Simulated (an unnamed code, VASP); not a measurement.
MgSe in VASP and in the unnamed code

```
Mg Se
1.0
    -0.02731    2.97646    3.00377
     2.97646   -0.02731    3.00377
     2.94915    2.94915    0.00000
Mg Se
1 1
Direct
  0.99839 0.99839 0.00161
  0.25161 0.25161 0.24839
```

Alike in both runs: task single point; functional r2SCAN; k mesh 6 × 6 × 6; no spin polarisation.

|  | VASP | unnamed code |
| --- | --- | --- |
| version | VASP 6.6.1 | unnamed code |
| potentials or method | VASP PAW PBE potentials, release 64 (Mg, Se), cutoff 660 eV | scalar-relativistic, plane waves, PAW |
| occupations | gaussian, width 0.01 eV | fixed |
| valence electrons in the cell | 8 | 26 |

```tsv
	VASP	unnamed code	unnamed code less VASP
gap on the k mesh at the Fermi level (eV)	3.19	3.21	+0.018
least direct gap on the mesh (eV)	3.19	3.21	+0.018
```

VASP's potentials were made for PBE, not for r2SCAN. VASP's potentials hold 8 valence electrons a cell and the unnamed code's 26, so a difference there can come from the potentials and not from the codes.

Run times:

- unnamed code: 2 s of wall time on 4 threads of an Intel Xeon 6975P-C (Granite Rapids), started by `dft run input.yaml --threads 4 --pin off --max-ram 10240MiB --backend cpu --events-out ev --progress --plain --runs-dir out`.

Each run was timed once on a host shared with other jobs, which can slow it. A time includes anything else that the run computed. The unnamed code was a development build. These times show the scale of the cost.
